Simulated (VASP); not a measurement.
# Se: single point with r2SCAN

Crystal: Se.

```
CELL_PARAMETERS angstrom
-1.42299 1.42299 1.42299
1.42299 -1.42299 1.42299
1.42299 1.42299 -1.42299
ATOMIC_POSITIONS crystal
Se 0.00000 0.00000 0.00000
```

This isn't the form of Se at room conditions, which is trigonal, of chains.

- Program: VASP 6.6.1
- Task: single point
- Functional: r2SCAN
- Potentials or basis: VASP PAW PBE potentials, release 64 (Se)
- Cutoff: 550 eV
- k mesh: 20 × 20 × 20
- Occupations: fermi-dirac, width 0.1 eV
- Spin: no spin polarisation
- Dipole correction: no
- Further INCAR settings: ALGO = Normal; EDIFF = 1e-06; NBANDS = 9

| Property | Result |
| --- | --- |
| Pressure | 149.0 GPa |
| Band gap on the k mesh | zero (bands 3 and 4 overlap by 15.79 eV) |

Levels at points of the mesh, in eV from the Fermi level:
| k point | band 1 | band 2 | band 3 | band 4 | band 5 | band 6 |
| --- | --- | --- | --- | --- | --- | --- |
| (0.00, 0.00, 0.00) | -24.39 | 7.43 | 7.43 | 7.43 | 14.33 | 14.33 |
| (0.50, 0.00, 0.00) | -16.01 | -13.32 | 0.33 | 4.17 | 7.65 | 8.58 |
| (0.50, 0.50, 0.50) | -8.29 | -6.61 | -6.61 | -6.61 | 0.88 | 0.88 |

Wall time 110 s on 1 thread of Intel Xeon 8481C, with other jobs on the host, peak memory 0.15 GiB.

Caveat: the cell stands under pressure; the PAW data sets were made with another functional, which shifts forces and pressure a little.
